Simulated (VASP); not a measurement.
# Zn2C in VASP: further runs

The runs below take Zn2C through single point, with PBE.

Program: VASP 6.6.1. These are calculated values, not measurements. Logs are shortened: lines on timing, memory, paths and dates and some standing lists are left out, and cuts for length are marked.

**1. The cell of the first run**

Symmetry: I4/mmm, No. 139, tetragonal system. The conventional cell has a = 3.735 Å, b = 3.735 Å, c = 5.156 Å, α = 90.00°, β = 90.00°, γ = 90.00°. C (site symmetry 4/mmm) has 8 Zn at 2.27 Å within 3.0 Å. Zn (site symmetry -4m2) has 4 C at 2.27 Å and 6 Zn at 2.58 to 2.64 Å within 3.0 Å.

**2. Single point, PBE (biaxial xy strain +2.5%)**

The input, INCAR:

```
ALGO = Normal
EDIFF = 1E-6
ENCUT = 600
GGA = PE
GGA_COMPAT = False
ISIF = 2
ISMEAR = -1
LASPH = True
LCHARG = True
LELF = True
LREAL = False
LVHAR = True
LWAVE = False
NBANDS = 21
NELM = 120
PREC = Accurate
SIGMA = 0.02
```

The input, KPOINTS:

```
k-points
0
Gamma
  8 8 8
```

The input, POSCAR:

```
Zn2C
1.0
    0.0000000000      2.6411087890      2.5779490376
    2.6411087890      0.0000000000      2.5779490376
    2.6411087890      2.6411087890      0.0000000000
C Zn
1 2
Direct
    0.0000000000      0.0000000000      0.0000000000
    0.2500000000      0.2500000000      0.2500000000
    0.7500000000      0.7500000000      0.7500000000
```

Potentials or basis: VASP PAW PBE potentials, release 64 (C, Zn).

Launch:

```console
$ cat potpaw_PBE.64/C/POTCAR potpaw_PBE.64/Zn/POTCAR > POTCAR
$ mpirun -np 1 vasp_std > vasp.out
```

OUTCAR:

```text
EDIFF = 1E-6
   ENCUT = 600
   GGA = PE
   ISIF = 2
   ISMEAR = -1
   LASPH = True
   LREAL = False
   NELM = 120
   PREC = Accurate

 ion  position               nearest neighbor table
   1  0.000  0.000  0.000-   3 2.27   3 2.27   3 2.27   2 2.27   3 2.27   2 2.27   2 2.27   2 2.27

   2  0.250  0.250  0.250-   1 2.27   1 2.27   1 2.27   1 2.27   3 2.58   3 2.58   3 2.64   3 2.64
                             3 2.64   3 2.64
   3  0.750  0.750  0.750-   1 2.27   1 2.27   1 2.27   1 2.27   2 2.58   2 2.58   2 2.64   2 2.64
                             2 2.64   2 2.64

  LATTYP: Found a body centered tetragonal cell.
 ALAT       =     3.7350918691
 C/A-ratio  =     1.3803939116

  Lattice vectors:

 A1 = (   0.0000000000,  -2.6411087890,  -2.5779490376)
 A2 = (   0.0000000000,   2.6411087890,  -2.5779490376)
 A3 = (   2.6411087890,   0.0000000000,   2.5779490376)

Analysis of symmetry for initial positions (statically):
=====================================================================
 Subroutine PRICEL returns:
 Original cell was already a primitive cell.

 Routine SETGRP: Setting up the symmetry group for a
 body centered tetragonal supercell.

 Subroutine GETGRP returns: Found 16 space group operations
 (whereof 16 operations were pure point group operations)
 out of a pool of 16 trial point group operations.

The static configuration has the point symmetry D_4h.

Analysis of symmetry for dynamics (positions and initial velocities):
=====================================================================
 Subroutine PRICEL returns:
 Original cell was already a primitive cell.

 Routine SETGRP: Setting up the symmetry group for a
 body centered tetragonal supercell.

 Subroutine GETGRP returns: Found 16 space group operations
 (whereof 16 operations were pure point group operations)
 out of a pool of 16 trial point group operations.

The dynamic configuration has the point symmetry D_4h.

 Subroutine INISYM returns: Found 16 space group operations
 (whereof 16 operations are pure point group operations),
 and found     1 'primitive' translations

----------------------------------------------------------------------------------------

                                     Primitive cell

  volume of cell :      35.9647

  direct lattice vectors                    reciprocal lattice vectors
     0.000000000  2.641108789  2.577949038    -0.189314428  0.189314428  0.193952632
     2.641108789  0.000000000  2.577949038     0.189314428 -0.189314428  0.193952632
     2.641108789  2.641108789  0.000000000     0.189314428  0.189314428 -0.193952632

  length of vectors
     3.690701407  3.690701407  3.735091869     0.330601768  0.330601768  0.330601768

  position of ions in fractional coordinates (direct lattice)
     0.000000000  0.000000000  0.000000000
     0.250000000  0.250000000  0.250000000
     0.750000000  0.750000000  0.750000000

  ion indices of the primitive-cell ions
   primitive index   ion index
                 1           1
                 2           2
                 3           3

----------------------------------------------------------------------------------------

 KPOINTS: k-points

Automatic generation of k-mesh.
 Grid dimensions read from file:
 generate k-points for:    8    8    8

 Generating k-lattice:

  Cartesian coordinates                     Fractional coordinates (reciprocal lattice)
    -0.023664304  0.023664304  0.024244079     0.125000000  0.000000000  0.000000000
     0.023664304 -0.023664304  0.024244079     0.000000000  0.125000000  0.000000000
     0.023664304  0.023664304 -0.024244079     0.000000000  0.000000000  0.125000000

  Length of vectors
     0.041325221  0.041325221  0.041325221

  Shift w.r.t. Gamma in fractional coordinates (k-lattice)
     0.000000000  0.000000000  0.000000000

 Subroutine IBZKPT returns following result:
 ===========================================

 Found     59 irreducible k-points:

 Following reciprocal coordinates:
            Coordinates               Weight
  0.000000  0.000000  0.000000      1.000000
  0.125000  0.000000  0.000000      8.000000
  0.250000  0.000000  0.000000      8.000000
  0.375000 -0.000000  0.000000      8.000000
  0.500000  0.000000  0.000000      4.000000
  0.125000  0.125000  0.000000      2.000000
[... 16 lines left out ...]
  0.250000  0.000000  0.125000     16.000000
  0.375000  0.000000  0.125000     16.000000
 [... further k-points ...]
   k-points           NKPTS =     59   k-points in BZ     NKDIM =     59   number of bands    NBANDS=     21
   number of dos      NEDOS =    301   number of ions     NIONS =      3
   total plane-waves  NPLWV =  27000
   dimension x,y,z NGX =    30 NGY =   30 NGZ =   30
   dimension x,y,z NGXF=    60 NGYF=   60 NGZF=   60
   ions per type =               1   2
   NGX,Y,Z   is equivalent  to a cutoff of  13.51, 13.51, 13.35 a.u.
   NGXF,Y,Z  is equivalent  to a cutoff of  27.03, 27.03, 26.71 a.u.
 SYSTEM =  unknown system
   PREC   = accura    normal or accurate (medium, high low for compatibility)
   ISTART =      0    job   : 0-new  1-cont  2-samecut
   ICHARG =      2    charge: 1-file 2-atom 10-const
   ISPIN  =      1    spin polarized calculation?
   LNONCOLLINEAR =      F non collinear calculations
   LSORBIT =      F    spin-orbit coupling
   LASPH  =      T    aspherical Exc in radial PAW
   ENCUT  =  600.0 eV  44.10 Ry    6.64 a.u.   7.37  7.37  7.46*2*pi/ulx,y,z
   NELM   =    120;   NELMIN=  2; NELMDL= -5     # of ELM steps
   EDIFF  = 0.1E-05   stopping-criterion for ELM
   LREAL  =      F    real-space projection
   EDIFFG = 0.1E-04   stopping-criterion for IOM
   NSW    =      0    number of steps for IOM
   IBRION =     -1    ionic relax: 0-MD 1-quasi-New 2-CG
   NFREE  =      0    steps in history (QN), initial steepest desc. (CG)
   ISIF   =      2    stress and relaxation
   ISYM   =      2    0-nonsym 1-usesym 2-fastsym
   POTIM  = 0.5000    time-step for ionic-motion
   TEBEG  =    0.0;   TEEND  =   0.0 temperature during run
   PSTRESS=    0.0 pullay stress
   NELECT =      28.0000    total number of electrons
   NUPDOWN=      -1.0000    fix difference up-down
   EMIN   =  10.00;   EMAX   =-10.00  energy-range for DOS
   EFERMI =   0.00;   METHOD = LEGACY
   ISMEAR =    -1;   SIGMA  =   0.02  broadening in eV -4-tet -1-fermi 0-gaus
   EFERMI_NEDOS =   21; number of points for ismear=-14 and -15
   IALGO  =     38    algorithm
   IMIX   =      4    mixing-type and parameters
     AMIX     =   0.40;   BMIX     =  1.00
     AMIX_MAG =   1.60;   BMIX_MAG =  1.00
  volume/ion in A,a.u.               =      11.99        80.90
  Fermi-wavevector in a.u.,A,eV,Ry     =   1.506035  2.845994 30.859958  2.268143
  Thomas-Fermi vector in A             =   2.616806
   LORBIT       =      0    0 simple, 1 ext, 2 COOP (PROOUT), +10 PAW based schemes
   GGA     = PE    functional components
   LHFCALC =     F    Hartree Fock is set to
   AEXX    =    0.0000 exact exchange contribution
   IVDW    =     0    specifies the selected vdW correction
   LEPSILON=     F    determine dielectric tensor
   LRPA    =     F    only Hartree local field effects (RPA)
 non-spin polarized calculation
  energy-cutoff  :      600.00
  volume of cell :       35.96
 maximum number of plane-waves:      1235
 NGX is ok and might be reduce to    30

 number of electron      27.9999983 magnetization

 Free energy of the ion-electron system (eV)
  ---------------------------------------------------
  ext. energy  EPLUGINS =         0.00000000
  ---------------------------------------------------
  free energy    TOTEN  =        -9.25586901 eV

  energy without entropy =       -9.25583014  energy(sigma->0) =       -9.25584958

 E-fermi :   4.2805     XC(G=0): -11.8193

 val. band max:        4.2109659920   @ k =   0.0000   0.0000   0.0000
 cond. band min:       4.3355608646   @ k =   0.0000   0.0000   0.0000
 fundamental gap:      0.1245948725
 Fermi energy:         4.2805316101

 k-point     1 :       0.0000    0.0000    0.0000
  band No.  band energies     occupation
      1      -9.3911      2.00000
      2      -4.2663      2.00000
      3      -4.2663      2.00000
      4      -4.1848      2.00000
      5      -4.1064      2.00000
      6      -4.0384      2.00000
[... 13 lines left out ...]
     20      14.8599      0.00000
     21      14.8599      0.00000

 k-point     2 :       0.1250    0.0000    0.0000
  band No.  band energies     occupation
      1      -9.1963      2.00000
      2      -4.2617      2.00000
      3      -4.2178      2.00000
      4      -4.1616      2.00000
      5      -4.0405      2.00000
      6      -3.9871      2.00000
[... 13 lines left out ...]
     20      13.9966      0.00000
     21      14.3965      0.00000

 k-point     3 :       0.2500    0.0000    0.0000
  band No.  band energies     occupation
      1      -8.6591      2.00000
      2      -4.2385      2.00000
      3      -4.0852      2.00000
      4      -4.0579      2.00000
      5      -3.8671      2.00000
      6      -3.8378      2.00000
[... 13 lines left out ...]
     20      13.6657      0.00000
     21      13.8608      0.00000
[... 457 lines left out ...]
 k-point    23 :       0.2500    0.0000    0.1250
  band No.  band energies     occupation
      1      -8.7157      2.00000
      2      -4.4027      2.00000
      3      -4.0474      2.00000
      4      -4.0000      2.00000
      5      -3.9173      2.00000
      6      -3.8181      2.00000
[... 13 lines left out ...]
     20      14.9645      0.00000
     21      15.7922      0.00000

 k-point    24 :       0.3750    0.0000    0.1250
  band No.  band energies     occupation
      1      -8.0715      2.00000
      2      -4.3156      2.00000
      3      -3.9206      2.00000
      4      -3.8306      2.00000
      5      -3.6989      2.00000
      6      -3.6277      2.00000
[... 13 lines left out ...]
     20      14.3674      0.00000
     21      15.9384      0.00000

 [... further k-points ...]

------------------------ aborting loop because EDIFF is reached ----------------------------------------

  FORCE on cell =-STRESS in cart. coord.  units (eV):
  Direction    XX          YY          ZZ          XY          YZ          ZX
  --------------------------------------------------------------------------------------
  -------------------------------------------------------------------------------------
  Total       -0.8003353     -0.8003353      0.3875428      0.0000000      0.0000000     -0.0000000
  in kB      -35.6537878    -35.6537878     17.2644733      0.0000000      0.0000000     -0.0000000
  external PRESSURE =     -18.0143674 kB  Pullay stress =       0.0000000 kB

 VOLUME and BASIS-vectors are now :
 -----------------------------------------------------------------------------
  energy-cutoff  :      600.00
  volume of cell :       35.96
      direct lattice vectors                 reciprocal lattice vectors
     0.000000000  2.641108789  2.577949038    -0.189314428  0.189314428  0.193952632
     2.641108789  0.000000000  2.577949038     0.189314428 -0.189314428  0.193952632
     2.641108789  2.641108789  0.000000000     0.189314428  0.189314428 -0.193952632

 POSITION                                       TOTAL-FORCE (eV/Angst)
 -----------------------------------------------------------------------------------
      0.00000      0.00000      0.00000        -0.000000      0.000000     -0.000000
      1.32055      1.32055      1.28897         0.000000      0.000000     -0.000000
      3.96166      3.96166      3.86692        -0.000000     -0.000000      0.000000
 -----------------------------------------------------------------------------------
    total drift:                               -0.000000      0.000000      0.000000

  FREE ENERGIE OF THE ION-ELECTRON SYSTEM (eV)
  ---------------------------------------------------
  free  energy   TOTEN  =        -9.2558690140 eV

  energy  without entropy=       -9.2558301361  energy(sigma->0) =       -9.25584958
```

Wall time 94 s (1 thread of Intel Xeon 8481C, shared host); peak memory 0.2 GiB.

What came out:

| Quantity | Value |
| --- | --- |
| Free energy | -9.2559 eV |
| Pressure | -1.8 GPa |
| Band gap on the k mesh | 0.12 eV |

Caveat: the cell differs from its parent crystal (biaxial xy strain +2.5%); the stress differs along the axes, from -4 to 2 GPa; the structure was generated, so it needn't be the stable form of Zn2C.

**3. Single point, PBE (strain +2.6%)**

The input, INCAR:

```
PREC = Accurate ; ENCUT = 600
EDIFF = 1E-6 ; ISMEAR = -1
SIGMA = 0.02 ; LREAL = False
LASPH = True ; NELM = 120
ALGO = Normal ; ISIF = 2
LWAVE = False ; LCHARG = False
GGA = PE ; NBANDS = 21
GGA_COMPAT = False
```

The input, KPOINTS:

```
regular mesh
0
Gamma
  8 8 8
```

The input, POSCAR:

```
Zn2C
1.0
    0.0000000000      2.6452335075      2.6452335075
    2.6452335075      0.0000000000      2.6452335075
    2.6452335075      2.6452335075      0.0000000000
C Zn
1 2
Direct
    0.0000000000      0.0000000000      0.0000000000
    0.2500000000      0.2500000000      0.2500000000
    0.7500000000      0.7500000000      0.7500000000
```

Potentials or basis: VASP PAW PBE potentials, release 64 (C, Zn).

Launch:

```console
$ cat potpaw_PBE.64/C/POTCAR potpaw_PBE.64/Zn/POTCAR > POTCAR
$ mpirun -np 1 vasp_std > vasp.out
```

It took 22 s on 1 thread of Intel Xeon (Emerald Rapids), shared host; peak memory 0.18 GiB.

The run converged. Its results:

| Quantity | Value |
| --- | --- |
| Free energy | -9.2431 eV |
| Pressure | -5.1 GPa |
| Band gap on the k mesh | zero (filled and empty bands touch) |

Levels at points of the mesh, in eV from the Fermi level:
| k point | band 10 | band 11 | band 12 | band 13 | band 14 | band 15 | band 16 | band 17 | band 18 | band 19 |
| --- | --- | --- | --- | --- | --- | --- | --- | --- | --- | --- |
| (0.00, 0.00, 0.00) | -6.76 | -6.76 | -0.42 | -0.01 | -0.01 | -0.01 | 4.07 | 4.07 | 4.07 | 8.41 |
| (0.50, 0.00, 0.00) | -7.43 | -7.00 | -6.92 | -1.08 | -1.08 | 0.50 | 5.00 | 5.00 | 5.70 | 8.29 |
| (0.50, 0.50, 0.00) | -7.03 | -6.78 | -5.22 | -3.44 | -3.44 | 0.90 | 1.28 | 6.88 | 8.55 | 8.55 |

Caveat: the cell differs from its parent crystal (strain +2.6%); the cell stands under tension; the structure was generated, so it needn't be the stable form of Zn2C.

The gap in the log of VASP goes by the Fermi energy; the results here count the filled bands.